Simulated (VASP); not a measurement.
A run of VASP 6.6.1:

Contents of POSCAR:

```
Na2ClF
1.0
    1.8106869146      1.0454005775      5.9206591818
   -1.8106869146      1.0454005775      5.9206591818
    0.0000000000     -2.0908011551      5.9206591818
F Cl Na
1 1 2
Direct
    1.0000000000      0.0000000000      0.0000000000
    0.5000000000      0.5000000000      0.5000000000
    0.2634375879      0.2634375879      0.2634375879
    0.7365624121      0.7365624121      0.7365624121
```

INCAR.step1

```
SYSTEM = Na2ClF
ALGO     = Normal         ! electronic algorithm
EDIFF    = 1E-5           ! SCF threshold, eV
ENCUT    = 660            ! plane-wave cutoff, eV
GGA      = PE             ! functional
GGA_COMPAT= .False.      
ISMEAR   = 0              ! smearing method
LASPH    = .True.         ! aspherical terms in the spheres
LCHARG   = .False.        ! write CHGCAR
LREAL    = .False.        ! projectors in reciprocal space
LWAVE    = .True.         ! write WAVECAR
NBANDS   = 22             ! bands
NELM     = 120            ! most SCF steps
PREC     = Accurate       ! precision mode
SIGMA    = 0.01           ! smearing width, eV
```

The input INCAR.step2:

```
SYSTEM = Na2ClF
ALGO     = Normal         ! electronic algorithm
EDIFF    = 1E-6           ! SCF threshold, eV
ENCUT    = 660            ! plane-wave cutoff, eV
GGA_COMPAT= .False.      
ISIF     = 2              ! what is computed and relaxed
ISMEAR   = 0              ! smearing method
ISTART   = 1            
LASPH    = .True.         ! aspherical terms in the spheres
LCHARG   = .False.        ! write CHGCAR
LMIXTAU  = .True.       
LREAL    = .False.        ! projectors in reciprocal space
LWAVE    = .False.        ! write WAVECAR
METAGGA  = R2SCAN         ! meta-GGA
NBANDS   = 22             ! bands
NELM     = 120            ! most SCF steps
PREC     = Accurate       ! precision mode
SIGMA    = 0.01           ! smearing width, eV
```

Contents of KPOINTS:

```
k-points
0
Gamma
  4 4 4
  0 0 0
```

Potentials or basis: VASP PAW PBE potentials, release 64 (F, Cl, Na_pv).

Run with:

```console
$ cat potpaw_PBE.64/F/POTCAR potpaw_PBE.64/Cl/POTCAR potpaw_PBE.64/Na_pv/POTCAR > POTCAR
$ cp INCAR.step1 INCAR
$ mpirun -np 1 vasp_std > vasp.out
$ cp INCAR.step2 INCAR
$ mpirun -np 1 vasp_std > vasp.out
```

Hardware: 1 thread of Intel(R) Xeon(R) Processor (Emerald Rapids), on a shared host.

Estimate the wall time of this run.

It took 5.5 min on 1 thread of Intel(R) Xeon(R) Processor (Emerald Rapids), with other jobs on the host, peak memory 0.43 GiB. Counts: k points 13.
